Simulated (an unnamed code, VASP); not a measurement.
# ScCrC2 in VASP and in the unnamed code

```
CELL_PARAMETERS angstrom
3.23728 0.00000 0.00000
-1.61864 2.80356 0.00000
0.00000 0.00000 9.01862
ATOMIC_POSITIONS crystal
Sc 0.00000 0.00000 0.50000
Sc 0.00000 0.00000 0.00000
Cr 0.33333 0.66667 0.25000
Cr 0.66667 0.33333 0.75000
C 0.33333 0.66667 0.83443
C 0.66667 0.33333 0.33443
C 0.33333 0.66667 0.66557
C 0.66667 0.33333 0.16557
```

Alike in both runs: functional r2SCAN; k mesh 15 × 15 × 4; occupations gaussian, width 0.1 eV; no spin polarisation.

The unnamed code relaxed the structure, and its values are those at the end. VASP's run is a single point on that final structure, the one shown.

|  | VASP | unnamed code |
| --- | --- | --- |
| version | VASP 6.6.1 | unnamed code |
| potentials or method | VASP PAW PBE potentials, release 64 (Sc_sv, Cr_pv, C) | scalar-relativistic, plane waves, PAW |
| plane-wave cutoff (eV) | 520 | 500 |
| valence electrons in the cell | 62 | 66 |

|  | VASP | unnamed code | unnamed code less VASP |
| --- | --- | --- | --- |
| gap on the k mesh at the Fermi level (eV) | none | none | - |
| pressure (GPa) | 1.2 | 0.0 | -1.22 |
| rms of the force components (eV/Å) | 0.016 | 0.002 | -0.0137 |

VASP's potentials were made for PBE, not for r2SCAN. A gap of «none» marks a metal or a gap that the smearing closes. The functional is the same, so the differences come from potentials, cutoffs and numerics. VASP's potentials hold 62 valence electrons a cell and the unnamed code's 66, so a difference there can come from the potentials and not from the codes. The unnamed code's warnings: structure snapped to symmetry.

Cost of the runs:

- unnamed code: 179 s of wall time on 1 thread of an Arm Neoverse V2, started by `dft run input.yaml --threads 1 --pin off --max-ram 2560MiB --backend cpu --events-out ev --progress --plain --runs-dir out`.

Each time is that of a single run on a host shared with other jobs, which can slow it. The unnamed code's time covers its whole relaxation, of 6 steps. The unnamed code was a development build. These times show the scale of the cost.
